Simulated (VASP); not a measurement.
# MgH2 (P4_2/mnm) in VASP: settings compared

MgH2 is run at these levels: r2SCAN, PBE; tasks: electric field gradients.

Everything below comes from runs of VASP 6.6.1. Logs are shortened: lines on timing, memory, paths and dates and some standing lists are left out, and cuts for length are marked.

## 1. The cell of the first run

Symmetry: P4_2/mnm, No. 136, tetragonal system. The conventional cell has a = 4.477 Å, b = 4.477 Å, c = 2.993 Å, α = 90.00°, β = 90.00°, γ = 90.00°. Mg (site symmetry mmm) has 6 H at 1.93 to 1.94 Å within 2.6 Å. Within 2.6 Å of H (site symmetry m2m) lie 3 Mg at 1.93 to 1.94 Å and 1 H at 2.48 Å.

## 2. Electric field gradients, r2SCAN

The input, POSCAR:

```
MgH2
1.0
    4.4766940000      0.0000000000      0.0000000000
    0.0000000000      4.4766940000      0.0000000000
    0.0000000000      0.0000000000      2.9925370000
Mg H
2 4
Direct
    0.5000000000      0.5000000000      0.5000000000
    0.0000000000      0.0000000000      0.0000000000
    0.6955720000      0.6955720000      0.0000000000
    0.8044280000      0.1955720000      0.5000000000
    0.3044280000      0.3044280000      0.0000000000
    0.1955720000      0.8044280000      0.5000000000
```

The input, INCAR.step1:

```
PREC = Accurate
ENCUT = 680
ISMEAR = -1
SIGMA = 0.02
LREAL = F
LASPH = T
NELM = 120
NBANDS = 21
GGA = PE
ALGO = Normal
EDIFF = 1E-5
LWAVE = T
LCHARG = F
GGA_COMPAT = F
```

The input, INCAR.step2:

```
PREC = Accurate
ENCUT = 680
EDIFF = 1E-8
ISMEAR = -1
SIGMA = 0.02
LREAL = F
LASPH = T
NELM = 120
ALGO = Normal
ISIF = 2
LWAVE = F
LCHARG = F
METAGGA = R2SCAN
LMIXTAU = T
LEFG = T
NBANDS = 21
ISTART = 1
GGA_COMPAT = F
```

The input, KPOINTS:

```
Automatic mesh
0
Gamma
  6 6 9
```

Potentials or basis: VASP PAW PBE potentials, release 64 (Mg_sv, H).

The run is started by

```
$ cat potpaw_PBE.64/Mg_sv/POTCAR potpaw_PBE.64/H/POTCAR > POTCAR
$ cp INCAR.step1 INCAR
$ mpirun -np 1 vasp_std > vasp.out
$ cp INCAR.step2 INCAR
$ mpirun -np 1 vasp_std > vasp.out
```

OUTCAR:

```text
PREC = Accurate
   ENCUT = 680
   EDIFF = 1E-8
   ISMEAR = -1
   LREAL = F
   LASPH = T
   NELM = 120
   ISIF = 2
   METAGGA = R2SCAN
   ISTART = 1

 ion  position               nearest neighbor table
   1  0.500  0.500  0.500-
   2  0.000  0.000  0.000-
   3  0.696  0.696  0.000-
   4  0.804  0.196  0.500-
   5  0.304  0.304  0.000-
   6  0.196  0.804  0.500-

  LATTYP: Found a simple tetragonal cell.
 ALAT       =     4.4766940000
 C/A-ratio  =     0.6684703042

  Lattice vectors:

 A1 = (   4.4766940000,   0.0000000000,   0.0000000000)
 A2 = (   0.0000000000,   4.4766940000,   0.0000000000)
 A3 = (   0.0000000000,   0.0000000000,   2.9925370000)

Analysis of symmetry for initial positions (statically):
=====================================================================
 Subroutine PRICEL returns:
 Original cell was already a primitive cell.

 Routine SETGRP: Setting up the symmetry group for a
 simple tetragonal supercell.

 Subroutine GETGRP returns: Found 16 space group operations
 (whereof  8 operations were pure point group operations)
 out of a pool of 16 trial point group operations.

The static configuration has the point symmetry D_2h.
 The point group associated with its full space group is D_4h.

Analysis of symmetry for dynamics (positions and initial velocities):
=====================================================================
 Subroutine PRICEL returns:
 Original cell was already a primitive cell.

 Routine SETGRP: Setting up the symmetry group for a
 simple tetragonal supercell.

 Subroutine GETGRP returns: Found 16 space group operations
 (whereof  8 operations were pure point group operations)
 out of a pool of 16 trial point group operations.

The dynamic configuration has the point symmetry D_2h.
 The point group associated with its full space group is D_4h.

 Subroutine INISYM returns: Found 16 space group operations
 (whereof  8 operations are pure point group operations),
 and found     1 'primitive' translations

----------------------------------------------------------------------------------------

                                     Primitive cell

  volume of cell :      59.9728

  direct lattice vectors                    reciprocal lattice vectors
     4.476694000  0.000000000  0.000000000     0.223379128  0.000000000  0.000000000
     0.000000000  4.476694000  0.000000000     0.000000000  0.223379128  0.000000000
     0.000000000  0.000000000  2.992537000     0.000000000  0.000000000  0.334164624

  length of vectors
     4.476694000  4.476694000  2.992537000     0.223379128  0.223379128  0.334164624

  position of ions in fractional coordinates (direct lattice)
     0.500000000  0.500000000  0.500000000
     0.000000000  0.000000000  0.000000000
     0.695572000  0.695572000  0.000000000
     0.804428000  0.195572000  0.500000000
     0.304428000  0.304428000  0.000000000
     0.195572000  0.804428000  0.500000000

  ion indices of the primitive-cell ions
   primitive index   ion index
                 1           1
                 2           2
                 3           3
                 4           4
                 5           5
                 6           6

----------------------------------------------------------------------------------------

 KPOINTS: Automatic mesh

Automatic generation of k-mesh.
 Grid dimensions read from file:
 generate k-points for:    6    6    9

 Generating k-lattice:

  Cartesian coordinates                     Fractional coordinates (reciprocal lattice)
     0.037229855  0.000000000  0.000000000     0.166666667  0.000000000  0.000000000
     0.000000000  0.037229855  0.000000000     0.000000000  0.166666667  0.000000000
[... 51 lines left out ...]
   ICHARG =      0    charge: 1-file 2-atom 10-const
   ISPIN  =      1    spin polarized calculation?
   LNONCOLLINEAR =      F non collinear calculations
   LSORBIT =      F    spin-orbit coupling
   LASPH  =      T    aspherical Exc in radial PAW
   ENCUT  =  680.0 eV  49.98 Ry    7.07 a.u.   9.52  9.52  6.36*2*pi/ulx,y,z
   NELM   =    120;   NELMIN=  2; NELMDL=  0     # of ELM steps
   EDIFF  = 0.1E-07   stopping-criterion for ELM
   LREAL  =      F    real-space projection
   EDIFFG = 0.1E-06   stopping-criterion for IOM
   NSW    =      0    number of steps for IOM
   IBRION =     -1    ionic relax: 0-MD 1-quasi-New 2-CG
   NFREE  =      0    steps in history (QN), initial steepest desc. (CG)
   ISIF   =      2    stress and relaxation
   ISYM   =      2    0-nonsym 1-usesym 2-fastsym
   POTIM  = 0.5000    time-step for ionic-motion
   TEBEG  =    0.0;   TEEND  =   0.0 temperature during run
   PSTRESS=    0.0 pullay stress
   NELECT =      24.0000    total number of electrons
   NUPDOWN=      -1.0000    fix difference up-down
   EMIN   =  10.00;   EMAX   =-10.00  energy-range for DOS
   EFERMI =   0.00;   METHOD = LEGACY
   ISMEAR =    -1;   SIGMA  =   0.02  broadening in eV -4-tet -1-fermi 0-gaus
   EFERMI_NEDOS =   21; number of points for ismear=-14 and -15
   IALGO  =     38    algorithm
   IMIX   =      4    mixing-type and parameters
     AMIX     =   0.40;   BMIX     =  1.00
     AMIX_MAG =   1.60;   BMIX_MAG =  1.00
  volume/ion in A,a.u.               =      10.00        67.45
  Fermi-wavevector in a.u.,A,eV,Ry     =   1.206407  2.279778 19.802157  1.455417
  Thomas-Fermi vector in A             =   2.342075
   LORBIT       =      0    0 simple, 1 ext, 2 COOP (PROOUT), +10 PAW based schemes
   METAGGA = R2SCAN    functional components
   LHFCALC =     F    Hartree Fock is set to
   AEXX    =    0.0000 exact exchange contribution
   IVDW    =     0    specifies the selected vdW correction
   LEPSILON=     F    determine dielectric tensor
   LRPA    =     F    only Hartree local field effects (RPA)
 non-spin polarized calculation
  energy-cutoff  :      680.00
  volume of cell :       59.97
 maximum number of plane-waves:      2441
 NGX is ok and might be reduce to    40
   NGX = 19   NGY = 19   NGZ = 13

 number of electron      23.9999995 magnetization

 Free energy of the ion-electron system (eV)
  ---------------------------------------------------
  ext. energy  EPLUGINS =         0.00000000
  ---------------------------------------------------
  free energy    TOTEN  =       -23.82199801 eV

  energy without entropy =      -23.82199801  energy(sigma->0) =      -23.82199801

 E-fermi :  -0.3316     XC(G=0):  -9.0356

 val. band max:       -0.9705321278   @ k =   0.1667   0.1667   0.0000
 cond. band min:       3.6277063984   @ k =   0.3333   0.3333   0.4444
 fundamental gap:      4.5982385261
 Fermi energy:        -0.3316404539

 k-point     1 :       0.0000    0.0000    0.0000
  band No.  band energies     occupation
      1     -77.2368      2.00000
      2     -77.2358      2.00000
      3     -42.3719      2.00000
      4     -42.3719      2.00000
      5     -42.3486      2.00000
      6     -42.3486      2.00000
[... 565 lines left out ...]
     20      13.0584      0.00000
     21      15.1857      0.00000

 [... further k-points ...]

------------------------ aborting loop because EDIFF is reached ----------------------------------------

  FORCE on cell =-STRESS in cart. coord.  units (eV):
  Direction    XX          YY          ZZ          XY          YZ          ZX
  --------------------------------------------------------------------------------------
  -------------------------------------------------------------------------------------
  Total       -0.0571827     -0.0571827      0.1245765     -0.0000000      0.0000000      0.0000000
  in kB       -1.5276401     -1.5276401      3.3280704     -0.0000000      0.0000000      0.0000000
  external PRESSURE =       0.0909301 kB  Pullay stress =       0.0000000 kB

 VOLUME and BASIS-vectors are now :
 -----------------------------------------------------------------------------
  energy-cutoff  :      680.00
  volume of cell :       59.97
      direct lattice vectors                 reciprocal lattice vectors
     4.476694000  0.000000000  0.000000000     0.223379128  0.000000000  0.000000000
     0.000000000  4.476694000  0.000000000     0.000000000  0.223379128  0.000000000
     0.000000000  0.000000000  2.992537000     0.000000000  0.000000000  0.334164624

 POSITION                                       TOTAL-FORCE (eV/Angst)
 -----------------------------------------------------------------------------------
      2.23835      2.23835      1.49627         0.000000      0.000000      0.000000
      0.00000      0.00000      0.00000         0.000000      0.000000      0.000000
      3.11386      3.11386      0.00000        -0.007124     -0.007124     -0.000000
      3.60118      0.87552      1.49627         0.007124     -0.007124      0.000000
      1.36283      1.36283      0.00000         0.007124      0.007124      0.000000
      0.87552      3.60118      1.49627        -0.007124      0.007124      0.000000
 -----------------------------------------------------------------------------------
    total drift:                                0.000000      0.000000     -0.000000

  FREE ENERGIE OF THE ION-ELECTRON SYSTEM (eV)
  ---------------------------------------------------
  free  energy   TOTEN  =       -23.8219980098 eV

  energy  without entropy=      -23.8219980098  energy(sigma->0) =      -23.82199801

 Electric field gradients (V/A^2)
---------------------------------------------------------------------
 ion       V_xx      V_yy      V_zz      V_xy      V_xz      V_yz
---------------------------------------------------------------------
   1       3.270     3.270    -6.541     3.478     0.000    -0.000
   2       3.270     3.270    -6.541    -3.478     0.000     0.000
   3      -0.551    -0.551     1.101     4.961     0.000    -0.000
   4      -0.551    -0.551     1.101    -4.961     0.000     0.000
   5      -0.551    -0.551     1.101     4.961    -0.000     0.000
   6      -0.551    -0.551     1.101    -4.961     0.000     0.000
---------------------------------------------------------------------

 Electric field gradients after diagonalization (V/A^2)
 (convention: |V_zz| > |V_xx| > |V_yy|)
----------------------------------------------------------------------
 ion       V_xx      V_yy      V_zz     asymmetry (V_yy - V_xx)/ V_zz
----------------------------------------------------------------------
   1      -6.541    -0.207     6.748       0.939
   2      -6.541    -0.207     6.748       0.939
   3       4.410     1.101    -5.511       0.600
   4       4.410     1.101    -5.511       0.600
   5       4.410     1.101    -5.511       0.600
   6       4.410     1.101    -5.511       0.600
----------------------------------------------------------------------

           NMR quadrupolar parameters

 Cq : quadrupolar parameter    Cq=e*Q*V_zz/h
 eta: asymmetry parameters     (V_yy - V_xx)/ V_zz
 Q  : nuclear electric quadrupole moment in mb (millibarn)
----------------------------------------------------------------------
 ion       Cq(MHz)       eta       Q (mb)
----------------------------------------------------------------------
   1       0.016       0.939       1.000
   2       0.016       0.939       1.000
   3      -0.013       0.600       1.000
   4      -0.013       0.600       1.000
   5      -0.013       0.600       1.000
   6      -0.013       0.600       1.000
----------------------------------------------------------------------
```

Run time: 4.3 min. Hardware: 1 thread of Intel Xeon Platinum 8559C (Emerald Rapids), shared host; peak memory 0.25 GiB.

Results:

| Property | Result |
| --- | --- |
| Free energy | -23.8220 eV |
| Pressure | 0.0 GPa |
| Largest force | 0.010 eV/Å |
| Band gap on the k mesh | 4.60 eV (least direct gap 5.48 eV) |
| Largest electric field gradient by atom | Mg +6.7; H -5.5 V/Å² |

Forces in eV/Å, atoms in the order of the input:
```
Mg   0.000  0.000  0.000
Mg   0.000  0.000  0.000
H   -0.007 -0.007  0.000
H    0.007 -0.007  0.000
H    0.007  0.007  0.000
H   -0.007  0.007  0.000
```

Electric field gradients, principal values (V/Å²):
```csv
atom,least,middle,greatest (by size)
1 Mg,-0.207,-6.541,6.748
2 Mg,-0.207,-6.541,6.748
3 H,1.101,4.410,-5.511
4 H,1.101,4.410,-5.511
5 H,1.101,4.410,-5.511
6 H,1.101,4.410,-5.511
```

Caveat: without QUAD_EFG the Cq values of the log hold for a quadrupole moment of 1 mb, not for the nuclei; the PAW data sets were made with another functional, which shifts forces and pressure a little. A k mesh can miss the band edges.

(Continued in part 2 of 2.)
